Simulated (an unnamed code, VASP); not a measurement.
# One calculation of Sn, two programs

Contents of INCAR:

```
SYSTEM = Sn
ALGO     = Normal         ! electronic algorithm
EDIFF    = 1E-6           ! SCF threshold, eV
EDIFFG   = -0.05          ! ionic threshold
ENCUT    = 600            ! plane-wave cutoff, eV
GGA      = CA             ! functional
IBRION   = 2              ! ionic algorithm
ISIF     = 3              ! what is computed and relaxed
ISMEAR   = 0              ! smearing method
LASPH    = .TRUE.         ! aspherical terms in the spheres
LCHARG   = .FALSE.        ! write CHGCAR
LREAL    = .FALSE.        ! projectors in reciprocal space
LWAVE    = .FALSE.        ! write WAVECAR
NELM     = 100            ! most SCF steps
NSW      = 80             ! ionic steps
PREC     = Accurate       ! precision mode
SIGMA    = 0.1            ! smearing width, eV
```

File KPOINTS:

```
k-points
0
G
  6 6 2
  0 0 0
```

The input POSCAR:

```
Sn
1.0
    1.8020402255     -3.1194984450      0.0000000000
    1.8020402255      3.1194984450      0.0000000000
    0.0000000000      0.0000000000      9.9260473025
Sn
4
Direct
    0.0833017589      0.9166982411      0.7500092796
    0.5833017589      0.4166982411      0.2499907204
    0.9166982411      0.0833017589      0.2499907204
    0.4166982411      0.5833017589      0.7500092796
```

Input for the unnamed code:

```yaml
crystal:
  lattice:
    - [1.8020402255, -3.119498445, 0.0]
    - [1.8020402255, 3.119498445, 0.0]
    - [0.0, 0.0, 9.9260473025]
  atoms:
    - { symbol: Sn, position: [0.0833017589, 0.9166982411, 0.7500092796] }
    - { symbol: Sn, position: [0.5833017589, 0.4166982411, 0.2499907204] }
    - { symbol: Sn, position: [0.9166982411, 0.0833017589, 0.2499907204] }
    - { symbol: Sn, position: [0.4166982411, 0.5833017589, 0.7500092796] }
basis:
  ecutwfc: 420
kpoints:
  mp_grid: { grid: [6, 6, 2] }
hamiltonian:
  xc: lda
scf:
  occupations: { method: gaussian, width: 0.1 }
output:
  forces: true
  stress: true
  eigenvalues: true
relax:
  adjacent_minimum: "off"
  f_tol: 0.05
  max_steps: 60
  cell: { stress_tol: 0.5 }
```

Alike in both runs: task relaxation of cell and atoms; functional LDA; k mesh 6 × 6 × 2; occupations gaussian, width 0.1 eV; no spin polarisation.

|  | VASP | unnamed code |
| --- | --- | --- |
| version | VASP 6.6.1 | unnamed code |
| potentials or method | VASP PAW LDA potentials, release 64 (Sn_d) | scalar-relativistic, plane waves, PAW |
| plane-wave cutoff (eV) | 600 | 420 |
| valence electrons in the cell | 56 | 56 |

The unnamed code gave:

```
gap on the k mesh at the Fermi level, each at its own relaxed structure (eV)  : none
relaxed volume (Å³/atom)                                                      : 29.15
relaxed length of the cell vector where the two differ most in proportion (Å) : 4.622
```

Q: Estimate VASP's values.

A: gap on the k mesh at the Fermi level, each at its own relaxed structure (eV): none; relaxed volume (Å³/atom): 28.96; relaxed length of the cell vector where the two differ most in proportion (Å): 4.607.

LDA's correlation is that of Perdew and Zunger in VASP and of Perdew and Wang (1992) in the unnamed code. A gap of «none» marks a metal or a gap that the smearing closes. The unnamed code's warnings: structure snapped to symmetry.

Run times:

|  | unnamed code | VASP |
| --- | --- | --- |
| wall time | 6.0 min | not given |
| run on | 1 thread | 1 core |
| processor | Intel Xeon at 2.5 GHz (Skylake/Cascade Lake) | Intel Xeon 6975P-C (Granite Rapids) |
| launch command | `dft run input.yaml --threads 1 --pin off --max-ram 2560MiB --backend cpu --events-out ev --progress --plain --runs-dir out` | `mpirun -np 1 vasp_std > vasp.out` |

Each time is that of a single run on a host shared with other jobs, which can slow it. The unnamed code's time covers its whole relaxation, of 28 steps. The unnamed code was a development build. These times show the scale of the cost.
